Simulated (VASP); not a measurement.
# BiTe (I4mm) in VASP: single point with PBE

Aim: the single point of BiTe with PBE.

Everything below comes from runs of VASP 6.6.1. Logs are shortened: lines on timing, memory, paths and dates and some standing lists are left out, and cuts for length are marked.

## 1. The cell of the first run

The structure is tetragonal, space group I4mm (No. 107). The conventional cell has a = 4.598 Å, b = 4.598 Å, c = 6.047 Å, α = 90.00°, β = 90.00°, γ = 90.00°. Within 3.8 Å of Bi (site symmetry 4mm) lie 6 Te at 2.86 to 3.26 Å. Te (site symmetry 4mm) has 6 Bi at 2.86 to 3.26 Å within 3.8 Å.

## 2. Single point, PBE

INCAR reads:

```
SYSTEM = BiTe
PREC = Accurate
ENCUT = 500
EDIFF = 1E-6
ISMEAR = 0
SIGMA = 0.15
LREAL = .FALSE.
LASPH = .TRUE.
NELM = 120
ALGO = Normal
ISIF = 2
LWAVE = .FALSE.
LCHARG = .TRUE.
GGA = PE
LELF = .TRUE.
LVHAR = .TRUE.
NBANDS = 18
GGA_COMPAT = .FALSE.
```

KPOINTS reads:

```
Automatic mesh
0
G
  12 12 12
  0 0 0
```

POSCAR reads:

```
BiTe
1.0
    0.0000000000      3.2511939987      3.0236104188
    3.2511939987      0.0000000000      3.0236104188
    3.2511939987      3.2511939987      0.0000000000
Bi Te
1 1
Direct
    0.0101695256      0.0101695256     -0.0101695256
    0.4833445805      0.4833445805      0.5166554195
```

Potentials or basis: VASP PAW PBE potentials, release 64 (Bi_d, Te).

On the command line:

```bash
cat potpaw_PBE.64/Bi_d/POTCAR potpaw_PBE.64/Te/POTCAR > POTCAR
mpirun -np 1 vasp_std > vasp.out
```

OUTCAR:

```text
SYSTEM = BiTe
   PREC = Accurate
   ENCUT = 500
   EDIFF = 1E-6
   ISMEAR = 0
   LREAL = .FALSE.
   LASPH = .TRUE.
   NELM = 120
   ISIF = 2
   GGA = PE

 ion  position               nearest neighbor table
   1  0.010  0.010  0.990-   2 2.86   2 3.19   2 3.26   2 3.26   2 3.26   2 3.26
   2  0.483  0.483  0.517-   1 2.86   1 3.19   1 3.26   1 3.26   1 3.26   1 3.26

  LATTYP: Found a body centered tetragonal cell.
 ALAT       =     4.5978826469
 C/A-ratio  =     1.3152186130

  Lattice vectors:

 A1 = (   0.0000000000,  -3.2511939987,  -3.0236104188)
 A2 = (   0.0000000000,   3.2511939987,  -3.0236104188)
 A3 = (   3.2511939987,   0.0000000000,   3.0236104188)

Analysis of symmetry for initial positions (statically):
=====================================================================
 Subroutine PRICEL returns:
 Original cell was already a primitive cell.

 Routine SETGRP: Setting up the symmetry group for a
 body centered tetragonal supercell.

 Subroutine GETGRP returns: Found  8 space group operations
 (whereof  8 operations were pure point group operations)
 out of a pool of 16 trial point group operations.

The static configuration has the point symmetry C_4v.

Analysis of symmetry for dynamics (positions and initial velocities):
=====================================================================
 Subroutine PRICEL returns:
 Original cell was already a primitive cell.

 Routine SETGRP: Setting up the symmetry group for a
 body centered tetragonal supercell.

 Subroutine GETGRP returns: Found  8 space group operations
 (whereof  8 operations were pure point group operations)
 out of a pool of 16 trial point group operations.

The dynamic configuration has the point symmetry C_4v.

 Subroutine INISYM returns: Found  8 space group operations
 (whereof  8 operations are pure point group operations),
 and found     1 'primitive' translations

----------------------------------------------------------------------------------------

                                     Primitive cell

  volume of cell :      63.9207

  direct lattice vectors                    reciprocal lattice vectors
     0.000000000  3.251193999  3.023610419    -0.153789654  0.153789654  0.165365219
     3.251193999  0.000000000  3.023610419     0.153789654 -0.153789654  0.165365219
     3.251193999  3.251193999  0.000000000     0.153789654  0.153789654 -0.165365219

  length of vectors
     4.439874140  4.439874140  4.597882647     0.273218175  0.273218175  0.273218175

  position of ions in fractional coordinates (direct lattice)
     0.010169526  0.010169526  0.989830474
     0.483344581  0.483344581  0.516655419

  ion indices of the primitive-cell ions
   primitive index   ion index
                 1           1
                 2           2

----------------------------------------------------------------------------------------

 KPOINTS: Automatic mesh

Automatic generation of k-mesh.
 Grid dimensions read from file:
 generate k-points for:   12   12   12

 Generating k-lattice:

  Cartesian coordinates                     Fractional coordinates (reciprocal lattice)
    -0.012815804  0.012815804  0.013780435     0.083333333  0.000000000  0.000000000
     0.012815804 -0.012815804  0.013780435     0.000000000  0.083333333  0.000000000
     0.012815804  0.012815804 -0.013780435    -0.000000000 -0.000000000  0.083333333

  Length of vectors
     0.022768181  0.022768181  0.022768181

  Shift w.r.t. Gamma in fractional coordinates (k-lattice)
     0.000000000  0.000000000  0.000000000

 Subroutine IBZKPT returns following result:
 ===========================================

 Found    163 irreducible k-points:

 Following reciprocal coordinates:
            Coordinates               Weight
  0.000000  0.000000  0.000000      1.000000
  0.083333  0.000000  0.000000      8.000000
  0.166667  0.000000  0.000000      8.000000
  0.250000  0.000000  0.000000      8.000000
  0.333333  0.000000  0.000000      8.000000
  0.416667  0.000000  0.000000      8.000000
[... 16 lines left out ...]
  0.500000  0.166667  0.000000      8.000000
 -0.416667  0.166667  0.000000      8.000000
 [... further k-points ...]
   k-points           NKPTS =    163   k-points in BZ     NKDIM =    163   number of bands    NBANDS=     18
   number of dos      NEDOS =    301   number of ions     NIONS =      2
   total plane-waves  NPLWV =  36864
   dimension x,y,z NGX =    32 NGY =   32 NGZ =   36
   dimension x,y,z NGXF=    64 NGYF=   64 NGZF=   72
   ions per type =               1   1
   NGX,Y,Z   is equivalent  to a cutoff of  11.98, 11.98, 13.02 a.u.
   NGXF,Y,Z  is equivalent  to a cutoff of  23.96, 23.96, 26.03 a.u.
 SYSTEM =  BiTe
   PREC   = accura    normal or accurate (medium, high low for compatibility)
   ISTART =      0    job   : 0-new  1-cont  2-samecut
   ICHARG =      2    charge: 1-file 2-atom 10-const
   ISPIN  =      1    spin polarized calculation?
   LNONCOLLINEAR =      F non collinear calculations
   LSORBIT =      F    spin-orbit coupling
   LASPH  =      T    aspherical Exc in radial PAW
   ENCUT  =  500.0 eV  36.75 Ry    6.06 a.u.   8.09  8.09  8.38*2*pi/ulx,y,z
   NELM   =    120;   NELMIN=  2; NELMDL= -5     # of ELM steps
   EDIFF  = 0.1E-05   stopping-criterion for ELM
   LREAL  =      F    real-space projection
   EDIFFG = 0.1E-04   stopping-criterion for IOM
   NSW    =      0    number of steps for IOM
   IBRION =     -1    ionic relax: 0-MD 1-quasi-New 2-CG
   NFREE  =      0    steps in history (QN), initial steepest desc. (CG)
   ISIF   =      2    stress and relaxation
   ISYM   =      2    0-nonsym 1-usesym 2-fastsym
   POTIM  = 0.5000    time-step for ionic-motion
   TEBEG  =    0.0;   TEEND  =   0.0 temperature during run
   PSTRESS=    0.0 pullay stress
   NELECT =      21.0000    total number of electrons
   NUPDOWN=      -1.0000    fix difference up-down
   EMIN   =  10.00;   EMAX   =-10.00  energy-range for DOS
   EFERMI =   0.00;   METHOD = LEGACY
   ISMEAR =     0;   SIGMA  =   0.15  broadening in eV -4-tet -1-fermi 0-gaus
   EFERMI_NEDOS =   21; number of points for ismear=-14 and -15
   IALGO  =     38    algorithm
   IMIX   =      4    mixing-type and parameters
     AMIX     =   0.40;   BMIX     =  1.00
     AMIX_MAG =   1.60;   BMIX_MAG =  1.00
  volume/ion in A,a.u.               =      31.96       215.68
  Fermi-wavevector in a.u.,A,eV,Ry     =   1.129624  2.134681 17.361732  1.276051
  Thomas-Fermi vector in A             =   2.266318
   LORBIT       =      0    0 simple, 1 ext, 2 COOP (PROOUT), +10 PAW based schemes
   GGA     = PE    functional components
   LHFCALC =     F    Hartree Fock is set to
   AEXX    =    0.0000 exact exchange contribution
   IVDW    =     0    specifies the selected vdW correction
   LEPSILON=     F    determine dielectric tensor
   LRPA    =     F    only Hartree local field effects (RPA)
 non-spin polarized calculation
 Gauss-broadening in eV      SIGMA  =   0.15
  energy-cutoff  :      500.00
  volume of cell :       63.92
 maximum number of plane-waves:      1652
   NGX = 17   NGY = 17   NGZ = 17

 number of electron      21.0000001 magnetization

 Free energy of the ion-electron system (eV)
  ---------------------------------------------------
  ext. energy  EPLUGINS =         0.00000000
  ---------------------------------------------------
  free energy    TOTEN  =        -6.97510274 eV

  energy without entropy =       -6.95892038  energy(sigma->0) =       -6.96701156

 E-fermi :   7.4380     XC(G=0):  -9.6823

 val. band max:        7.4210304779   @ k =  -0.2500   0.2500   0.1667
 cond. band min:       7.4394069959   @ k =   0.4167   0.0833   0.1667
 fundamental gap:      0.0183765180
 Fermi energy:         7.4379662952

 k-point     1 :       0.0000    0.0000    0.0000
  band No.  band energies     occupation
      1     -15.8847      2.00000
      2     -15.8435      2.00000
      3     -15.8435      2.00000
      4     -15.7896      2.00000
      5     -15.7835      2.00000
      6      -6.6666      2.00000
[... 10 lines left out ...]
     17      13.1394      0.00000
     18      13.5887      0.00000

 k-point     2 :       0.0833    0.0000    0.0000
  band No.  band energies     occupation
      1     -15.8852      2.00000
      2     -15.8432      2.00000
      3     -15.8430      2.00000
      4     -15.7896      2.00000
      5     -15.7833      2.00000
      6      -6.6004      2.00000
[... 10 lines left out ...]
     17      13.5688      0.00000
     18      13.9596      0.00000

 k-point     3 :       0.1667    0.0000    0.0000
  band No.  band energies     occupation
      1     -15.8866      2.00000
      2     -15.8422      2.00000
      3     -15.8417      2.00000
      4     -15.7897      2.00000
      5     -15.7828      2.00000
      6      -6.4028      2.00000
[... 10 lines left out ...]
     17      14.5688      0.00000
     18      14.8887      0.00000

 k-point     4 :       0.2500    0.0000    0.0000
  band No.  band energies     occupation
      1     -15.8886      2.00000
      2     -15.8408      2.00000
      3     -15.8400      2.00000
      4     -15.7896      2.00000
      5     -15.7821      2.00000
      6      -6.0786      2.00000
[... 10 lines left out ...]
     17      15.8135      0.00000
     18      16.1283      0.00000

 k-point     5 :       0.3333    0.0000    0.0000
  band No.  band energies     occupation
      1     -15.8906      2.00000
      2     -15.8394      2.00000
      3     -15.8385      2.00000
      4     -15.7894      2.00000
      5     -15.7814      2.00000
      6      -5.6386      2.00000
[... 10 lines left out ...]
     17      16.8071      0.00000
     18      17.5173      0.00000

 k-point     6 :       0.4167    0.0000    0.0000
  band No.  band energies     occupation
      1     -15.8921      2.00000
      2     -15.8384      2.00000
      3     -15.8376      2.00000
      4     -15.7891      2.00000
      5     -15.7808      2.00000
      6      -5.1148      2.00000
[... 10 lines left out ...]
     17      16.3296      0.00000
     18      17.5497      0.00000

 k-point     7 :       0.5000    0.0000    0.0000
  band No.  band energies     occupation
      1     -15.8927      2.00000
      2     -15.8380      2.00000
      3     -15.8372      2.00000
      4     -15.7889      2.00000
      5     -15.7806      2.00000
      6      -4.7378      2.00000
[... 10 lines left out ...]
     17      15.8228      0.00000
     18      16.6514      0.00000

 k-point     8 :       0.0833    0.0833    0.0000
  band No.  band energies     occupation
      1     -15.8860      2.00000
      2     -15.8426      2.00000
      3     -15.8426      2.00000
      4     -15.7890      2.00000
      5     -15.7839      2.00000
      6      -6.5610      2.00000
[... 10 lines left out ...]
     17      13.2292      0.00000
     18      13.6747      0.00000
[... 229 lines left out ...]
     17      13.5008      0.00000
     18      13.9331      0.00000

 k-point    20 :       0.2500    0.1667    0.0000
  band No.  band energies     occupation
      1     -15.8924      2.00000
      2     -15.8381      2.00000
      3     -15.8381      2.00000
      4     -15.7868      2.00000
      5     -15.7853      2.00000
      6      -5.9766      2.00000
[... 10 lines left out ...]
     17      14.3102      0.00000
     18      14.5455      0.00000

 k-point    21 :       0.3333    0.1667    0.0000
  band No.  band energies     occupation
      1     -15.8948      2.00000
      2     -15.8365      2.00000
      3     -15.8363      2.00000
      4     -15.7864      2.00000
      5     -15.7850      2.00000
      6      -5.5866      2.00000
[... 10 lines left out ...]
     17      15.3719      0.00000
     18      15.6505      0.00000

 k-point    22 :       0.4167    0.1667    0.0000
  band No.  band energies     occupation
      1     -15.8964      2.00000
      2     -15.8356      2.00000
      3     -15.8351      2.00000
      4     -15.7865      2.00000
      5     -15.7841      2.00000
      6      -5.0985      2.00000
[... 10 lines left out ...]
     17      16.1091      0.00000
     18      16.6747      0.00000

 k-point    23 :       0.5000    0.1667    0.0000
  band No.  band energies     occupation
      1     -15.8967      2.00000
      2     -15.8355      2.00000
      3     -15.8346      2.00000
      4     -15.7873      2.00000
      5     -15.7828      2.00000
      6      -4.6174      2.00000
[... 10 lines left out ...]
     17      16.7570      0.00000
     18      17.3090      0.00000

 k-point    24 :      -0.4167    0.1667    0.0000
  band No.  band energies     occupation
      1     -15.8956      2.00000
      2     -15.8363      2.00000
      3     -15.8349      2.00000
      4     -15.7886      2.00000
      5     -15.7816      2.00000
      6      -4.7430      2.00000
[... 10 lines left out ...]
     17      17.4984      0.00000
     18      18.4070      0.00000

 [... further k-points ...]

------------------------ aborting loop because EDIFF is reached ----------------------------------------

  FORCE on cell =-STRESS in cart. coord.  units (eV):
  Direction    XX          YY          ZZ          XY          YZ          ZX
  --------------------------------------------------------------------------------------
  -------------------------------------------------------------------------------------
  Total        0.8991558      0.8991558      4.6740824      0.0000000      0.0000000      0.0000000
  in kB       22.5374076     22.5374076    117.1562195      0.0000000      0.0000000      0.0000000
  external PRESSURE =      54.0770116 kB  Pullay stress =       0.0000000 kB

 VOLUME and BASIS-vectors are now :
 -----------------------------------------------------------------------------
  energy-cutoff  :      500.00
  volume of cell :       63.92
      direct lattice vectors                 reciprocal lattice vectors
     0.000000000  3.251193999  3.023610419    -0.153789654  0.153789654  0.165365219
     3.251193999  0.000000000  3.023610419     0.153789654 -0.153789654  0.165365219
     3.251193999  3.251193999  0.000000000     0.153789654  0.153789654 -0.165365219

 POSITION                                       TOTAL-FORCE (eV/Angst)
 -----------------------------------------------------------------------------------
      3.25119      3.25119      0.06150         0.000000      0.000000     -0.861898
      3.25119      3.25119      2.92289         0.000000      0.000000      0.861898
 -----------------------------------------------------------------------------------
    total drift:                               -0.000006     -0.000006     -0.000008

  FREE ENERGIE OF THE ION-ELECTRON SYSTEM (eV)
  ---------------------------------------------------
  free  energy   TOTEN  =        -6.9751027362 eV

  energy  without entropy=       -6.9589203772  energy(sigma->0) =       -6.96701156
```

It took 2.7 min on 1 thread of Intel Xeon (Emerald Rapids), shared host; peak memory 0.32 GiB.

What came out:

| Item | Value |
| --- | --- |
| Free energy | -6.9751 eV |
| Pressure | 5.4 GPa |
| Largest force | 0.862 eV/Å |
| Band gap on the k mesh | zero (an odd number of electrons rules out a gap without spin polarisation) |

Forces in eV/Å, atoms in the order of the input:
```
Bi   0.000  0.000 -0.862
Te   0.000  0.000  0.862
```

Caveat: the stress differs along the axes, from 2 to 12 GPa; spin-orbit coupling is left out, which moves the levels of the heavy elements; an odd number of electrons without spin polarisation forces a metal; a magnetic or distorted state may lie lower.
